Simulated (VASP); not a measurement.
# Li3Al in VASP: notebook, part 2 of 2

VASP 6.6.1. Earlier steps stand in the parts before.

## 4. Single point, PBE

This run uses another cell than the first one, of 14.88 Å³/atom.

INCAR

```
ALGO = Normal
EDIFF = 1E-6
ENCUT = 650
GGA = PE
GGA_COMPAT = F
ISIF = 2
ISMEAR = -1
LASPH = T
LCHARG = T
LELF = T
LREAL = F
LVHAR = T
LWAVE = F
NBANDS = 30
NELM = 120
PREC = Accurate
SIGMA = 0.1
```

KPOINTS

```
k-points
0
Gamma
  2 3 3
```

POSCAR

```
Li3Al
1.0
    7.1132300000     -0.7775140000     -0.6756740000
    0.4925270000      4.6374840000      0.0007200000
   -0.6735170000      0.5943930000      5.4197340000
Al Li
3 9
Direct
    0.0031845918      0.7544914365      0.7791446060
    0.7064245056      0.0826554689      0.7157058187
    0.6150184375      0.5930280351      0.6466116211
    0.0913996302      0.1813828500      1.0005828253
    0.2562131258      0.5665534620      0.1853431606
    0.7986834651      0.3663605928      0.0904337504
    0.9642050382      0.2987111120      0.5379856655
    0.3574659057      0.9301350609      0.8407506201
    0.3021837549      0.4145676648      0.6819312936
    0.6304551344      0.7966382845      0.1646509889
    0.3637466789      0.0489112634      0.3853947366
    1.0073112104      0.8304236884      0.3400157812
```

Potentials or basis: VASP PAW PBE potentials, release 64 (Al, Li_sv).

Launch:

```sh
cat potpaw_PBE.64/Al/POTCAR potpaw_PBE.64/Li_sv/POTCAR > POTCAR
mpirun -np 1 vasp_std > vasp.out
```

OUTCAR:

```text
EDIFF = 1E-6
   ENCUT = 650
   GGA = PE
   ISIF = 2
   ISMEAR = -1
   LASPH = T
   LREAL = F
   NELM = 120
   PREC = Accurate

 ion  position               nearest neighbor table
   1  0.003  0.754  0.779-  12 2.41   4 2.44   2 2.57   7 2.59   5 2.62   8 2.63   7 2.73   3 2.84
                             4 2.84   9 2.85   6 2.98
   2  0.706  0.083  0.716-   3 2.41   3 2.44   7 2.45   6 2.51   1 2.57  11 2.72   8 2.82  10 2.85
                             4 2.91
   3  0.615  0.593  0.647-   2 2.41   9 2.44   2 2.44   6 2.62  10 2.75   1 2.84  11 2.85   8 2.87

   4  0.091  0.181  0.001-   5 2.33   1 2.44   6 2.44   7 2.51  12 2.54  11 2.56   8 2.60   1 2.84
                             2 2.91
   5  0.256  0.567  0.185-   4 2.33  12 2.52  11 2.60   1 2.62
   6  0.799  0.366  0.090-   4 2.44  10 2.46   7 2.47   2 2.51   3 2.62   1 2.98
   7  0.964  0.299  0.538-   2 2.45   9 2.45   6 2.47   4 2.51  12 2.58   1 2.59   1 2.73
   8  0.357  0.930  0.841-   9 2.34  10 2.37  11 2.52   4 2.60   1 2.63   2 2.82   3 2.87
   9  0.302  0.415  0.682-   8 2.34   3 2.44   7 2.45  11 2.57   1 2.85
[... 211 lines left out ...]
      6     -42.7512      2.00000
[... 319 lines left out ...]
     29       8.7780      0.00000
     30       8.8952      0.00000

------------------------ aborting loop because EDIFF is reached ----------------------------------------

  FORCE on cell =-STRESS in cart. coord.  units (eV):
  Direction    XX          YY          ZZ          XY          YZ          ZX
  --------------------------------------------------------------------------------------
  -------------------------------------------------------------------------------------
  Total        6.4944731     12.9259470      8.3547191      1.3630459     -0.3442646      1.4343708
  in kB       58.2773118    115.9893091     74.9699883     12.2311152     -3.0892134     12.8711400
  external PRESSURE =      83.0788697 kB  Pullay stress =       0.0000000 kB

 VOLUME and BASIS-vectors are now :
 -----------------------------------------------------------------------------
  energy-cutoff  :      650.00
  volume of cell :      178.55
      direct lattice vectors                 reciprocal lattice vectors
     7.113230000 -0.777514000 -0.675674000     0.140766077 -0.014953123  0.019133112
     0.492527000  4.637484000  0.000720000     0.021351699  0.213369717 -0.020747279
    -0.673517000  0.594393000  5.419734000     0.017546360 -0.001892540  0.186898967

 POSITION                                       TOTAL-FORCE (eV/Angst)
 -----------------------------------------------------------------------------------
     -0.13051      3.95958      4.22115        -0.348139     -0.513997      0.861445
      4.58363      0.25947      3.40168        -0.087738     -0.095966      0.144678
      4.23135      2.65631      3.08934        -0.055479     -0.176663     -0.906526
      0.73909      0.77044     -0.05847        -0.290340      0.346481      0.061744
      1.97671      2.53834      0.83180         0.482673     -0.016678      0.245174
      5.80075      1.13176     -0.04926        -0.280199      0.175198      0.118985
      6.64339      0.95536      2.26447         0.154546      0.035139     -0.168675
      2.43459      4.53529      4.31578        -0.012481     -0.282836     -0.146918
      1.89440      2.09293      3.49201        -0.272286      0.409902      0.280686
      4.76604      3.30208      0.46696         0.156722      0.219268      0.292356
      2.35193      0.17308      1.84300         0.553890     -0.172316     -0.125965
      0.23201      4.04749      1.83845        -0.001170      0.072467     -0.656983
 -----------------------------------------------------------------------------------
    total drift:                                0.001328     -0.001185     -0.001207

  FREE ENERGIE OF THE ION-ELECTRON SYSTEM (eV)
  ---------------------------------------------------
  free  energy   TOTEN  =       -26.8339300267 eV

  energy  without entropy=      -26.7314203744  energy(sigma->0) =      -26.78267520
```

stdout:

```text
POSCAR found type information on POSCAR AlLi
 POSCAR found :  2 types and      12 ions
 scaLAPACK will be used
 LDA part: xc-table for (Slater+PW92), standard interpolation
 POSCAR, INCAR and KPOINTS ok, starting setup
 FFT: planning ... GRIDC
 FFT: planning ... GRID_SOFT
 FFT: planning ... GRID
 WAVECAR not read
 entering main loop
```

Wall time 1.8 min (1 thread of Intel Xeon 8481C, shared host); peak memory 0.34 GiB.

What came out:

| Item | Value |
| --- | --- |
| Free energy | -26.8339 eV |
| Pressure | 8.3 GPa |
| Largest force | 1.062 eV/Å |
| Band gap on the k mesh | zero (bands 18 and 19 overlap by 0.69 eV) |

Forces in eV/Å, atoms in the order of the input:
```
Al  -0.348 -0.514  0.861
Al  -0.088 -0.096  0.145
Al  -0.055 -0.177 -0.907
Li  -0.290  0.346  0.062
Li   0.483 -0.017  0.245
Li  -0.280  0.175  0.119
Li   0.155  0.035 -0.169
Li  -0.012 -0.283 -0.147
Li  -0.272  0.410  0.281
Li   0.157  0.219  0.292
Li   0.554 -0.172 -0.126
Li  -0.001  0.072 -0.657
```

Caveat: the k points lie up to 0.45 Å⁻¹ apart, too coarse for converged energies and pressures of a metal.

## 5. The runs side by side

```csv
cell,gap on the mesh (eV),pressure (GPa),largest force (eV/Å)
"a = 7.063, b = 4.583, c = 5.398 Å, angles 84.6, 103.0, 90.2°, 12 atoms, atomic positions A",none,10.9,2.21
"a = 7.200, b = 4.671, c = 5.503 Å, angles 84.6, 103.0, 90.2°, 12 atoms, atomic positions B",none,8.4,1.00
"a = 7.187, b = 4.664, c = 5.494 Å, angles 84.6, 103.0, 90.2°, 12 atoms, atomic positions C",none,8.3,1.06
```

Alike in all rows: task single point; level PBE; potentials or basis VASP PAW PBE potentials, release 64 (Al, Li_sv); no spin polarisation; k mesh 2 × 3 × 3; cutoff (eV) 650; smearing fermi-dirac 0.1 eV.

Caveats: all runs use coarse meshes.

Absolute energies hang on the potentials; compare differences alone.
